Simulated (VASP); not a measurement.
Tm3BF:

```xyz
5
Lattice="4.5408 0.0000 0.0000 0.0000 4.5408 0.0000 0.0000 0.0000 4.5408" Properties=species:S:1:pos:R:3 pbc="T T T"
Tm    2.2704    0.0000    0.0000
Tm    0.0000    2.2704    0.0000
Tm    0.0000    0.0000    2.2704
B     2.2704    2.2704    2.2704
F     0.0000    0.0000    0.0000
```

The cell was built from a structure type or drawn by symmetry, and may not be a known phase.

* Program: VASP 6.6.1
* Task: relaxation of cell and atoms
* Functional: PBE
* Potentials or basis: VASP PAW PBE potentials, release 64 (Tm, B, F)
* Cutoff: 600 eV
* k mesh: 8 × 8 × 8
* Occupations: gaussian, width 0.1 eV
* Spin: no spin polarisation

At the start: pressure 4.7 GPa; volume 18.72 Å³/atom.

Question: Where does the relaxation end?

Answer: Over 7 steps the energy falls by 17.4 meV/atom and the volume is 20.16 Å³/atom (+7.7 %); space group Pm-3m (No. 221, to 0.1 Å) before and after.

Step by step:
```
step  energy change (eV)  largest force (eV/Å)  pressure (GPa)  volume (Å³)
   1              0.0000                0.0000            4.68        93.62
   2             -0.0868                0.0000           -0.31       101.23
   3             -0.0869                0.0000            0.35       100.46
   4             -0.0871                0.0000            0.20       100.86
   5             -0.0870                0.0000           -0.23       101.01
   6             -0.0870                0.0000            0.23       100.58
   7             -0.0871                0.0000           -0.08       100.81
```

Final structure:
```xyz
5
Lattice="4.6541 0.0000 0.0000 0.0000 4.6541 0.0000 0.0000 0.0000 4.6541" Properties=species:S:1:pos:R:3 pbc="T T T"
Tm    2.3270    0.0000    4.6541
Tm    0.0000    2.3270    0.0000
Tm    0.0000    0.0000    2.3270
B     2.3270    2.3270    2.3270
F     0.0000    0.0000    0.0000
```

Caveat: an odd number of electrons without spin polarisation forces a metal; a magnetic or distorted state may lie lower; the run has no spin polarisation; semilocal functionals describe open f shells poorly, which spoils levels, moments and volumes.

Timing: the PBE cell relaxation behind this (5 atoms in its input) took 22 min of wall time on one MPI rank of Intel Xeon 6975P-C (Granite Rapids). Command: `mpirun -np 1 vasp_std > vasp.out`. The host was shared with other jobs.
